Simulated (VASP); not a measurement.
A run of VASP 6.6.1 is set up as follows.

The input INCAR:

```
PREC     = Accurate       # precision mode
ENCUT    = 500            # plane-wave cutoff, eV
EDIFF    = 1E-7           # SCF threshold, eV
ISMEAR   = 0              # smearing method
SIGMA    = 0.15           # smearing width, eV
LREAL    = F              # projectors in reciprocal space
LASPH    = T              # aspherical terms in the spheres
NELM     = 120            # most SCF steps
ALGO     = Normal         # electronic algorithm
ISIF     = 3              # what is computed and relaxed
LWAVE    = F              # write WAVECAR
LCHARG   = F              # write CHGCAR
GGA      = PE             # functional
IBRION   = 2              # ionic algorithm
NSW      = 36             # ionic steps
EDIFFG   = -0.08          # ionic threshold
GGA_COMPAT= F            
NELMIN   = 4
```

The input KPOINTS:

```
regular mesh
0
Gamma
  5 5 5
```

File POSCAR:

```
SnH2
1.0
   -1.8757001900      1.8757001900      2.5066122400
    1.8757001900     -1.8757001900      2.5066122400
    1.8757001900      1.8757001900     -2.5066122400
Sn H
1 2
Direct
    0.0000000000      0.0000000000      0.0000000000
    0.7500000000      0.2500000000      0.5000000000
    0.2500000000      0.7500000000      0.5000000000
```

Potentials or basis: VASP PAW PBE potentials, release 64 (Sn_d, H).

The run is started by

```console
$ cat potpaw_PBE.64/Sn_d/POTCAR potpaw_PBE.64/H/POTCAR > POTCAR
$ mpirun -np 1 vasp_std > vasp.out
```

**Question.** What does it give for the band gap on the k mesh?

**Answer.** Zero (bands 8 and 9 overlap by 4.98 eV).

**Question.** Predict the space group after relaxing (to 0.1 Å).

**Answer.** I4/mmm (No. 139).

**Question.** Predict the relaxed volume.

**Answer.** 12.32 Å³/atom.

**Question.** Estimate the relaxed cell.

**Answer.** a = 3.729 Å, b = 3.729 Å, c = 3.729 Å, α = 119.48°, β = 119.48°, γ = 90.90°.

Step by step:
| step | energy change (eV) | largest force (eV/Å) | pressure (GPa) | volume (Å³) |
| --- | --- | --- | --- | --- |
| 1 | 0.0000 | 0.0000 | 2.55 | 35.28 |
| 2 | -0.0183 | 0.0000 | 0.74 | 36.24 |
| 3 | -0.0235 | 0.0000 | -1.03 | 37.32 |
| 4 | -0.0237 | 0.0000 | -0.74 | 37.16 |
| 5 | -0.0272 | 0.0000 | -0.44 | 36.96 |

Caveat: the k points lie up to 0.41 Å⁻¹ apart in the final cell, too coarse for converged energies and pressures of a metal; spin-orbit coupling is left out, which moves the levels of the heavy elements.

Cost: the PBE cell relaxation behind this (3 atoms in its input) took 84 s of wall time on one MPI rank of Intel Xeon 8481C. The host was shared, so the time is rough.
